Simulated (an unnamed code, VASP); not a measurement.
## AgBr: VASP beside the unnamed code

INCAR

```
PREC = Accurate
ENCUT = 400
EDIFF = 1E-8
ISMEAR = -1
SIGMA = 0.03
LREAL = False
LASPH = True
NELM = 120
ALGO = Normal
ISIF = 2
LWAVE = False
LCHARG = False
GGA = CA
LEFG = True
NBANDS = 16
GGA_COMPAT = False
```

Contents of KPOINTS:

```
Automatic mesh
0
Gamma
  7 7 7
```

Contents of POSCAR:

```
AgBr
1.0
    0.0000000000      2.8860500000      2.9437710000
    2.8860500000      0.0000000000      2.9437710000
    2.8860500000      2.8860500000      0.0000000000
Ag Br
1 1
Direct
    0.5000000000      0.5000000000      0.5000000000
    0.0000000000      0.0000000000      0.0000000000
```

Input for the unnamed code:

```yaml
crystal:
  lattice:
    - [0.0, 2.88605, 2.943771]
    - [2.88605, 0.0, 2.943771]
    - [2.88605, 2.88605, 0.0]
  atoms:
    - { symbol: Ag, position: [0.5, 0.5, 0.5] }
    - { symbol: Br, position: [0.0, 0.0, 0.0] }
kpoints:
  mp_grid: { grid: [7, 7, 7] }
scf:
  occupations: { method: fermi_dirac, width: 0.03 }
hamiltonian:
  xc: lda
  pseudopotentials: { kind: all_electron, datasets: crystal }
output:
  forces: true
  stress: true
  eigenvalues: true
  efg: { contact_densities: true }
```

Change from the starting cell: zz strain of +2 %, crystal datasets.

Alike in both runs: task electric field gradients; functional LDA; k mesh 7 × 7 × 7; occupations fermi-dirac, width 0.03 eV; no spin polarisation.

|  | VASP | unnamed code |
| --- | --- | --- |
| version | VASP 6.6.1 | unnamed code |
| potentials or method | VASP PAW LDA potentials, release 64 (Ag, Br), cutoff 400 eV | all-electron PAW with datasets made for the crystal, scalar-relativistic |

VASP gave:

| Item | Value |
| --- | --- |
| pressure (GPa) | -5.6 |
| traceless stress, the component that is largest in VASP (GPa) | -0.11 |
| size of Vzz on the site where it differs most (V/Å²) | 10.6 |

Question: What did the unnamed code give for the same quantities?

Answer: Pressure (GPa): -5.5; traceless stress, the component that is largest in VASP (GPa): -0.10; size of Vzz on the site where it differs most (V/Å²): 8.0.

LDA's correlation is that of Perdew and Zunger in VASP and of Perdew and Wang (1992) in the unnamed code. The unnamed code ran all-electron here, and VASP with PAW potentials.

Time and hardware:

|  | VASP | unnamed code |
| --- | --- | --- |
| wall time | not given | 4.2 s |
| run on | 1 core | 1 thread |
| processor | Intel Xeon 8259CL | Arm Neoverse V2 |
| launch command | `mpirun -np 1 vasp_std > vasp.out` | `dft run input.yaml --threads 1 --pin off --max-ram 3072MiB --backend cpu --events-out ev --progress --plain --runs-dir out` |

Each time is that of a single run on a host shared with other jobs, which can slow it. A time includes anything else that the run computed. The unnamed code was a development build.
